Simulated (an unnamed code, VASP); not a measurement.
## Ir: VASP beside the unnamed code

```xyz
2
Lattice="2.7293 0.0000 0.0000 -1.3646 2.3636 0.0000 0.0000 0.0000 4.4217" Properties=species:S:1:pos:R:3 pbc="T T T"
Ir    1.3646    0.7879    3.3163
Ir    0.0000    1.5757    1.1054
```

Alike in both runs: task single point; functional r2SCAN; k mesh 12 × 12 × 8; occupations gaussian, width 0.15 eV; no spin polarisation.

```csv
,VASP,unnamed code
version,VASP 6.6.1,unnamed code
potentials or method,"VASP PAW PBE potentials, release 64 (Ir_sv_GW)","scalar-relativistic, plane waves, PAW"
plane-wave cutoff (eV),620,500
valence electrons in the cell,34,34
```

|  | VASP | unnamed code | unnamed code less VASP |
| --- | --- | --- | --- |
| gap on the k mesh at the Fermi level (eV) | none | none | - |
| pressure (GPa) | -0.9 | 0.0 | +0.93 |
| traceless stress, the component that is largest in VASP (GPa) | 0.84 | 0.85 | +0.013 |

VASP's potentials were made for PBE, not for r2SCAN. A gap of «none» marks a metal or a gap that the smearing closes.

Neither program's run includes spin-orbit coupling.

How long it took:

- unnamed code: 15 s of wall time on 1 thread of an Intel Xeon at 2.5 GHz (Skylake/Cascade Lake), started by `dft run input.yaml --threads 1 --pin off --max-ram 2560MiB --backend cpu --events-out ev --progress --plain --runs-dir out`.

Each run was timed once on a host shared with other jobs, which can slow it. A run may also have computed things that aren't shown. The unnamed code was a development build.
